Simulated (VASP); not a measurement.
TiH, 2 atoms in the cell. The structure is cubic, space group Fm-3m (No. 225). Conventional cell: a = 4.188 Å, b = 4.188 Å, c = 4.188 Å, α = 90.00°, β = 90.00°, γ = 90.00°. Ti (site symmetry m-3m) has 6 H at 2.09 Å within 2.8 Å. Within 2.8 Å of H (site symmetry m-3m) lie 6 Ti at 2.09 Å. 

| Quantity | Value |
| --- | --- |
| Program | VASP 6.6.1 |
| Task | relaxation of cell and atoms |
| Functional | r2SCAN |
| Potentials or basis | VASP PAW PBE potentials, release 64 (Ti_sv, H) |
| Cutoff | 600 eV |
| k mesh | 18 × 18 × 18 |
| Occupations | gaussian, width 0.1 eV |
| Spin | no spin polarisation |
| Target pressure | -1 GPa |
| Dipole correction | no |
| Further INCAR settings | ALGO = Normal; EDIFF = 1e-06; IBRION = 2; EDIFFG = -0.008; NSW = 70; ISIF = 3 |

Potentials or basis: VASP PAW PBE potentials, release 64 (Ti_sv, H).

Run with:

```bash
$ cat potpaw_PBE.64/Ti_sv/POTCAR potpaw_PBE.64/H/POTCAR > POTCAR
$ cp INCAR.step1 INCAR
$ mpirun -np 1 vasp_std > vasp.out
$ cp INCAR.step2 INCAR
$ mpirun -np 1 vasp_std > vasp.out
```

Hardware: 1 thread of Intel(R) Xeon(R) 6975P-C (Granite Rapids), on a shared host.

**Question.** Estimate the wall time of this run.

**Answer.** Wall time 2.3 min on 1 thread of Intel(R) Xeon(R) 6975P-C (Granite Rapids), on a shared host, peak memory 0.18 GiB. Counts: k points 195, ion steps 3.
